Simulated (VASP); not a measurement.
Set up this calculation in VASP 6.6.1, as the native input.

* Task: single point
* Functional: LDA
* Potentials or basis: VASP PAW LDA potentials, release 64 (Mo_sv)
* Cutoff: 500 eV
* k mesh: 18 × 18 × 18
* Occupations: gaussian, width 0.1 eV
* Spin: no spin polarisation
* Dipole correction: no
* Further INCAR settings: ALGO = Normal; EDIFF = 1e-06; NBANDS = 13

The structure of Mo lies in POSCAR:

```
Mo
1.0
   -1.5556623095      1.5556623095      1.5556623095
    1.5556623095     -1.5556623095      1.5556623095
    1.5556623095      1.5556623095     -1.5556623095
Mo
1
Direct
    0.0000000000      0.0000000000      0.0000000000
```

The input as run:

INCAR

```
  PREC = Accurate
  ENCUT = 500
  EDIFF = 1E-6
  ISMEAR = 0
  SIGMA = 0.1
  LREAL = F
  LASPH = T
  NELM = 120
  ALGO = Normal
  ISIF = 2
  LWAVE = F
  LCHARG = F
  GGA = CA
  NBANDS = 13
  GGA_COMPAT = F
```

KPOINTS

```
Automatic mesh
0
Gamma
  18 18 18
```

Potentials or basis: VASP PAW LDA potentials, release 64 (Mo_sv).

The run is started by

```console
$ cat potpaw_LDA.64/Mo_sv/POTCAR > POTCAR
$ mpirun -np 1 vasp_std > vasp.out
```

It gave:

| Quantity | Value |
| --- | --- |
| Pressure | 1.2 GPa |
| Band gap on the k mesh | zero (bands 7 and 8 overlap by 5.68 eV) |

Wall time 15 s on 1 thread of Intel Xeon 8481C, on a shared host, peak memory 0.15 GiB.
